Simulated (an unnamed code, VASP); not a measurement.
WCl in VASP and in the unnamed code

```
W Cl
1.0
     2.95525    0.00000    0.00000
     0.00000    2.95525    0.00000
     0.00000    0.00000    8.75698
W Cl
2 2
Direct
  0.00000 0.50000 0.89448
  0.50000 0.00000 0.10552
  0.50000 0.00000 0.70459
  0.00000 0.50000 0.29541
```

Alike in both runs: functional PBE; k mesh 6 × 6 × 3; occupations gaussian, width 0.2 eV; no spin polarisation.

The unnamed code relaxed the structure, and its values are those at the end. VASP's run is a single point on that final structure, the one shown.

```csv
,VASP,unnamed code
version,VASP 6.6.1,unnamed code
potentials or method,"VASP PAW PBE potentials, release 64 (W_sv, Cl)","scalar-relativistic, plane waves, PAW"
plane-wave cutoff (eV),500,420
valence electrons in the cell,42,42
```

```csv
,VASP,unnamed code,unnamed code less VASP
gap on the k mesh at the Fermi level (eV),none,none,-
pressure (GPa),0.3,0.2,-0.16
rms of the force components (eV/Å),0.016,0.003,-0.0124
```

A gap of «none» marks a metal or a gap that the smearing closes. With one functional, cell and mesh, what is left measures potentials, basis and numerics.

Spin-orbit coupling is off throughout.

Cost of the runs:

|  | VASP | unnamed code |
| --- | --- | --- |
| wall time | not given | 27 s |
| run on | 1 core | 1 thread |
| processor | Intel Xeon 8481C | Arm Neoverse V2 |
| launch command | `mpirun -np 1 vasp_std > vasp.out` | `dft run input.yaml --threads 1 --pin off --max-ram 2560MiB --backend cpu --events-out ev --progress --plain --runs-dir out` |

Each time is that of a single run on a shared host, so it is rough. The unnamed code's time covers its whole relaxation, of 9 steps. The unnamed code was a development build.
